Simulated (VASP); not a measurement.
A run of VASP 6.6.1:

File INCAR:

```
PREC = Accurate
ENCUT = 500
EDIFF = 1E-6
ISMEAR = -1
SIGMA = 0.1
LREAL = F
LASPH = T
NELM = 120
ALGO = Normal
ISIF = 2
LWAVE = F
LCHARG = T
GGA = PE
LELF = T
LVHAR = T
NBANDS = 12
GGA_COMPAT = F
```

Contents of KPOINTS:

```
Automatic mesh
0
Gamma
  13 13 13
```

The input POSCAR:

```
Nb
1.0
   -1.6547679122      1.6547679122      1.6547679122
    1.6547679122     -1.6547679122      1.6547679122
    1.6547679122      1.6547679122     -1.6547679122
Nb
1
Direct
    0.0000000000      0.0000000000      0.0000000000
```

Potentials or basis: VASP PAW PBE potentials, release 64 (Nb_sv).

Command:

```sh
$ cat potpaw_PBE.64/Nb_sv/POTCAR > POTCAR
$ mpirun -np 1 vasp_std > vasp.out
```

Hardware: 1 thread of Intel Xeon 8481C, with other jobs on the host.

Task: How long does it take, and how much memory?

Result: Wall time 16 s on 1 thread of Intel Xeon 8481C, on a shared host, peak memory 0.14 GiB. Counts: scf iterations 12, k points 84.
